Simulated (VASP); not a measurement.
# MgI2 in VASP: a series of runs

MgI2 is run at these levels: PBE+D3(BJ); tasks: single point.

All numbers are computed with VASP 6.6.1; they aren't measurements. Logs are shortened: lines on timing, memory, paths and dates and some standing lists are left out, and cuts for length are marked.

## 1. The cell of the first run

The cell holds a slab with vacuum, 6 atoms: a = 4.131 Å, b = 4.131 Å, c = 24.227 Å, α = 90.00°, β = 90.00°, γ = 120.00°.

## 2. Single point, PBE+D3(BJ) (layers slid over each other)

INCAR reads:

```
SYSTEM = MgI2
  PREC = Accurate
  ENCUT = 520
  EDIFF = 1E-7
  ISMEAR = 0
  SIGMA = 0.05
  LREAL = .FALSE.
  LASPH = .TRUE.
  NELM = 100
  ALGO = Normal
  ISIF = 2
  LWAVE = .FALSE.
  LCHARG = .TRUE.
  LDIPOL = .TRUE.
  IDIPOL = 3
  DIPOL = 0.5 0.5 0.404
  GGA = PE
  IVDW = 12
  LELF = .TRUE.
  LVHAR = .TRUE.
  LVACPOTAV = .TRUE.
  NBANDS = 25
```

KPOINTS reads:

```
Automatic mesh
0
G
  9 9 1
  0 0 0
```

POSCAR reads:

```
MgI2
1.0
    4.1311066128      0.0000000000      0.0000000000
   -2.0655533064      3.5776432724      0.0000000000
    0.0000000000      0.0000000000     24.2265084657
I Mg
4 2
Direct
    0.3333333333      0.6666666667      0.1857469477
    0.6666666667      0.3333333333      0.3245723272
    0.6666666667      0.7777777778      0.4826636182
    1.0000000000      0.4444444444      0.6214889978
    0.0000000000      0.0000000000      0.2551596374
    0.3333333333      0.1111111111      0.5520763080
```

Potentials or basis: VASP PAW PBE potentials, release 64 (I, Mg).

The run is started by

```console
cat potpaw_PBE.64/I/POTCAR potpaw_PBE.64/Mg/POTCAR > POTCAR
mpirun -np 1 vasp_std > vasp.out
```

OUTCAR:

```text
SYSTEM = MgI2
   PREC = Accurate
   ENCUT = 520
   EDIFF = 1E-7
   ISMEAR = 0
   LREAL = .FALSE.
   LASPH = .TRUE.
   NELM = 100
   ISIF = 2
   GGA = PE
   IVDW = 12
 IVDW          = 12

 ion  position               nearest neighbor table
   1  0.333  0.667  0.186-   5 2.92   5 2.92   5 2.92
   2  0.667  0.333  0.325-   5 2.92   5 2.92   5 2.92
   3  0.667  0.778  0.483-   6 2.92   6 2.92   6 2.92
   4  0.000  0.444  0.621-   6 2.92   6 2.92   6 2.92
   5  0.000  0.000  0.255-   1 2.92   1 2.92   1 2.92   2 2.92   2 2.92   2 2.92
   6  0.333  0.111  0.552-   3 2.92   4 2.92   3 2.92   4 2.92   3 2.92   4 2.92

  LATTYP: Found a hexagonal cell.
 ALAT       =     4.1311066128
 C/A-ratio  =     5.8644113397

  Lattice vectors:

 A1 = (   4.1311066128,   0.0000000000,   0.0000000000)
 A2 = (  -2.0655533064,   3.5776432724,   0.0000000000)
 A3 = (   0.0000000000,   0.0000000000,  24.2265084657)

Analysis of symmetry for initial positions (statically):
=====================================================================
 Subroutine PRICEL returns:
 Original cell was already a primitive cell.

 Routine SETGRP: Setting up the symmetry group for a
 hexagonal supercell.

 Subroutine GETGRP returns: Found  2 space group operations
 (whereof  1 operations were pure point group operations)
 out of a pool of 24 trial point group operations.

The static configuration has the point symmetry C_1 .
 The point group associated with its full space group is S_2 .

Analysis of symmetry for dynamics (positions and initial velocities):
=====================================================================
 Subroutine PRICEL returns:
 Original cell was already a primitive cell.

 Routine SETGRP: Setting up the symmetry group for a
 hexagonal supercell.

 Subroutine GETGRP returns: Found  2 space group operations
 (whereof  1 operations were pure point group operations)
 out of a pool of 24 trial point group operations.

The dynamic configuration has the point symmetry C_1 .
 The point group associated with its full space group is S_2 .

 Subroutine INISYM returns: Found  2 space group operations
 (whereof  1 operations are pure point group operations),
 and found     1 'primitive' translations

----------------------------------------------------------------------------------------

                                     Primitive cell

  volume of cell :     358.0587

  direct lattice vectors                    reciprocal lattice vectors
     4.131106613  0.000000000  0.000000000     0.242065890  0.139756807  0.000000000
    -2.065553306  3.577643272  0.000000000     0.000000000  0.279513614  0.000000000
     0.000000000  0.000000000 24.226508466     0.000000000  0.000000000  0.041277099

  length of vectors
     4.131106613  4.131106613 24.226508466     0.279513614  0.279513614  0.041277099

  position of ions in fractional coordinates (direct lattice)
     0.333333333  0.666666667  0.185746948
     0.666666667  0.333333333  0.324572327
     0.666666667  0.777777778  0.482663618
     1.000000000  0.444444444  0.621488998
     0.000000000  0.000000000  0.255159637
     0.333333333  0.111111111  0.552076308

  ion indices of the primitive-cell ions
   primitive index   ion index
                 1           1
                 2           2
                 3           3
                 4           4
                 5           5
                 6           6

----------------------------------------------------------------------------------------

 KPOINTS: Automatic mesh

Automatic generation of k-mesh.
 Grid dimensions read from file:
 generate k-points for:    9    9    1

 Generating k-lattice:

  Cartesian coordinates                     Fractional coordinates (reciprocal lattice)
     0.026896210  0.015528534  0.000000000     0.111111111 -0.000000000  0.000000000
     0.000000000  0.031057068  0.000000000     0.000000000  0.111111111  0.000000000
     0.000000000  0.000000000  0.041277099     0.000000000  0.000000000  1.000000000

  Length of vectors
     0.031057068  0.031057068  0.041277099

  Shift w.r.t. Gamma in fractional coordinates (k-lattice)
     0.000000000  0.000000000  0.000000000

 Subroutine IBZKPT returns following result:
 ===========================================

 Found     41 irreducible k-points:

 Following reciprocal coordinates:
            Coordinates               Weight
  0.000000  0.000000  0.000000      1.000000
  0.111111  0.000000  0.000000      2.000000
  0.000000  0.111111  0.000000      2.000000
 -0.111111  0.111111  0.000000      2.000000
  0.222222  0.000000  0.000000      2.000000
  0.000000  0.222222  0.000000      2.000000
[... 16 lines left out ...]
  0.333333  0.111111  0.000000      2.000000
 -0.111111  0.444444  0.000000      2.000000
 [... further k-points ...]
   k-points           NKPTS =     41   k-points in BZ     NKDIM =     41   number of bands    NBANDS=     25
   number of dos      NEDOS =    301   number of ions     NIONS =      6
   total plane-waves  NPLWV = 184320
   dimension x,y,z NGX =    32 NGY =   32 NGZ =  180
   dimension x,y,z NGXF=    64 NGYF=   64 NGZF=  360
   ions per type =               4   2
   NGX,Y,Z   is equivalent  to a cutoff of  12.88, 12.88, 12.35 a.u.
   NGXF,Y,Z  is equivalent  to a cutoff of  25.76, 25.76, 24.70 a.u.
 SYSTEM =  MgI2
   PREC   = accura    normal or accurate (medium, high low for compatibility)
   ISTART =      0    job   : 0-new  1-cont  2-samecut
   ICHARG =      2    charge: 1-file 2-atom 10-const
   ISPIN  =      1    spin polarized calculation?
   LNONCOLLINEAR =      F non collinear calculations
   LSORBIT =      F    spin-orbit coupling
   LASPH  =      T    aspherical Exc in radial PAW
   ENCUT  =  520.0 eV  38.22 Ry    6.18 a.u.   7.68  7.68 45.05*2*pi/ulx,y,z
   NELM   =    100;   NELMIN=  2; NELMDL= -5     # of ELM steps
   EDIFF  = 0.1E-06   stopping-criterion for ELM
   LREAL  =      F    real-space projection
   EDIFFG = 0.1E-05   stopping-criterion for IOM
   NSW    =      0    number of steps for IOM
   IBRION =     -1    ionic relax: 0-MD 1-quasi-New 2-CG
   NFREE  =      0    steps in history (QN), initial steepest desc. (CG)
   ISIF   =      2    stress and relaxation
   ISYM   =      2    0-nonsym 1-usesym 2-fastsym
   POTIM  = 0.5000    time-step for ionic-motion
   TEBEG  =    0.0;   TEEND  =   0.0 temperature during run
   PSTRESS=    0.0 pullay stress
   NELECT =      32.0000    total number of electrons
   NUPDOWN=      -1.0000    fix difference up-down
   EMIN   =  10.00;   EMAX   =-10.00  energy-range for DOS
   EFERMI =   0.00;   METHOD = LEGACY
   ISMEAR =     0;   SIGMA  =   0.05  broadening in eV -4-tet -1-fermi 0-gaus
   EFERMI_NEDOS =   21; number of points for ismear=-14 and -15
   IALGO  =     38    algorithm
   IMIX   =      4    mixing-type and parameters
     AMIX     =   0.40;   BMIX     =  1.00
     AMIX_MAG =   1.60;   BMIX_MAG =  1.00
  volume/ion in A,a.u.               =      59.68       402.72
  Fermi-wavevector in a.u.,A,eV,Ry     =   0.731936  1.383159  7.289063  0.535731
  Thomas-Fermi vector in A             =   1.824276
   LORBIT       =      0    0 simple, 1 ext, 2 COOP (PROOUT), +10 PAW based schemes
   GGA     = PE    functional components
   LHFCALC =     F    Hartree Fock is set to
   AEXX    =    0.0000 exact exchange contribution
   IVDW    =    12    specifies the selected vdW correction
   LEPSILON=     F    determine dielectric tensor
   LRPA    =     F    only Hartree local field effects (RPA)
 non-spin polarized calculation
 Gauss-broadening in eV      SIGMA  =   0.05
  energy-cutoff  :      520.00
  volume of cell :      358.06
 maximum number of plane-waves:      9709
   NGX = 15   NGY = 15   NGZ = 91

 number of electron      32.0000001 magnetization

 dipolmoment           0.000000      0.000000     -0.000001 electrons x Angstroem

 Free energy of the ion-electron system (eV)
  ---------------------------------------------------
  ext. energy  EPLUGINS =         0.00000000
  ---------------------------------------------------
  free energy    TOTEN  =       -15.42926997 eV

  energy without entropy =      -15.42926997  energy(sigma->0) =      -15.42926997

 E-fermi :  -1.1910     XC(G=0):  -5.0899

 val. band max:       -1.4008747440   @ k =   0.0000   0.0000   0.0000
 cond. band min:       2.1527652171   @ k =  -0.4444   0.4444   0.0000
 fundamental gap:      3.5536399612
 Fermi energy:        -1.1910227518

 k-point     1 :       0.0000    0.0000    0.0000
  band No.  band energies     occupation
      1     -13.3859      2.00000
      2     -13.3364      2.00000
      3     -12.8661      2.00000
      4     -12.8047      2.00000
      5      -4.6869      2.00000
      6      -4.3640      2.00000
[... 17 lines left out ...]
     24       5.3106      0.00000
     25       5.3220      0.00000

 k-point     2 :       0.1111    0.0000    0.0000
  band No.  band energies     occupation
      1     -13.3223      2.00000
      2     -13.2732      2.00000
      3     -12.8251      2.00000
      4     -12.7651      2.00000
      5      -4.6186      2.00000
      6      -4.3150      2.00000
[... 17 lines left out ...]
     24       5.2855      0.00000
     25       5.5345      0.00000

 k-point     3 :       0.0000    0.1111    0.0000
  band No.  band energies     occupation
      1     -13.3216      2.00000
      2     -13.2737      2.00000
      3     -12.8244      2.00000
      4     -12.7659      2.00000
      5      -4.6126      2.00000
      6      -4.3221      2.00000
[... 552 lines left out ...]
 k-point    23 :       0.3333    0.1111    0.0000
  band No.  band energies     occupation
      1     -12.7883      2.00000
      2     -12.7436      2.00000
      3     -12.5569      2.00000
      4     -12.5124      2.00000
      5      -4.7443      2.00000
      6      -4.7031      2.00000
[... 17 lines left out ...]
     24       5.3550      0.00000
     25       5.7238      0.00000

 k-point    24 :      -0.1111    0.4444    0.0000
  band No.  band energies     occupation
      1     -12.7746      2.00000
      2     -12.7537      2.00000
      3     -12.5460      2.00000
      4     -12.5265      2.00000
      5      -4.7688      2.00000
      6      -4.6814      2.00000
[... 17 lines left out ...]
     24       5.4192      0.00000
     25       5.6964      0.00000

 [... further k-points ...]

------------------------ aborting loop because EDIFF is reached ----------------------------------------

 Edisp (eV)   -1.59794

 E8    (eV) :    -0.7342

  FORCE on cell =-STRESS in cart. coord.  units (eV):
  Direction    XX          YY          ZZ          XY          YZ          ZX
  --------------------------------------------------------------------------------------
  -------------------------------------------------------------------------------------
  Total      -0.23423    -0.17562    -0.32016    -0.03467     0.05611    -0.02232
  in kB      -1.04810    -0.78584    -1.43258    -0.15512     0.25107    -0.09986
  external pressure =       -1.09 kB  Pullay stress =        0.00 kB

 VOLUME and BASIS-vectors are now :
 -----------------------------------------------------------------------------
  energy-cutoff  :      520.00
  volume of cell :      358.06
      direct lattice vectors                 reciprocal lattice vectors
     4.131106613  0.000000000  0.000000000     0.242065890  0.139756807  0.000000000
    -2.065553306  3.577643272  0.000000000     0.000000000  0.279513614  0.000000000
     0.000000000  0.000000000 24.226508466     0.000000000  0.000000000  0.041277099

 POSITION                                       TOTAL-FORCE (eV/Angst)
 -----------------------------------------------------------------------------------
     -0.00000      2.38510      4.50000        -0.000409     -0.000943      0.015332
      2.06555      1.19255      7.86325         0.010751     -0.011894      0.014624
      1.14753      2.78261     11.69325        -0.010751      0.011894     -0.014624
     -0.91802      1.59006     15.05651         0.000409      0.000943     -0.015332
      0.00000      0.00000      6.18163        -0.002122     -0.000066      0.011023
      1.14753      0.39752     13.37488         0.002122      0.000066     -0.011023
 -----------------------------------------------------------------------------------
    total drift:                                0.000000      0.000001     -0.000037

  FREE ENERGIE OF THE ION-ELECTRON SYSTEM (eV)
  ---------------------------------------------------
  free  energy   TOTEN  =       -17.0272081840 eV

  energy  without entropy=      -17.0272081840  energy(sigma->0) =      -17.02720818

 vacuum level on the upper side and lower side of the slab         4.916         4.916
```

Wall time 5 min (1 thread of Intel Xeon 6975P-C (Granite Rapids), shared host); peak memory 0.64 GiB.

Results:

- Free energy: -17.0272 eV
- Largest force: 0.022 eV/Å
- Band gap on the k mesh: 3.55 eV (least direct gap 3.91 eV)
- Dispersion energy per atom: -0.266 eV

Forces in eV/Å, atoms in the order of the input:
```
I    0.000 -0.001  0.015
I    0.011 -0.012  0.015
I   -0.011  0.012 -0.015
I    0.000  0.001 -0.015
Mg  -0.002  0.000  0.011
Mg   0.002  0.000 -0.011
```

Levels at points of the mesh, in eV from the valence-band top:
```tsv
k point	band 12	band 13	band 14	band 15	band 16	band 17	band 18	band 19	band 20	band 21
(0.00, 0.00, 0.00)	-0.28	-0.06	-0.04	-0.02	0.00	3.91	4.35	4.91	4.91	5.88
```

Caveat: the cell differs from its parent crystal (layers slid over each other); spin-orbit coupling is left out, which moves the levels of the heavy elements.

(Continued in part 2 of 2.)
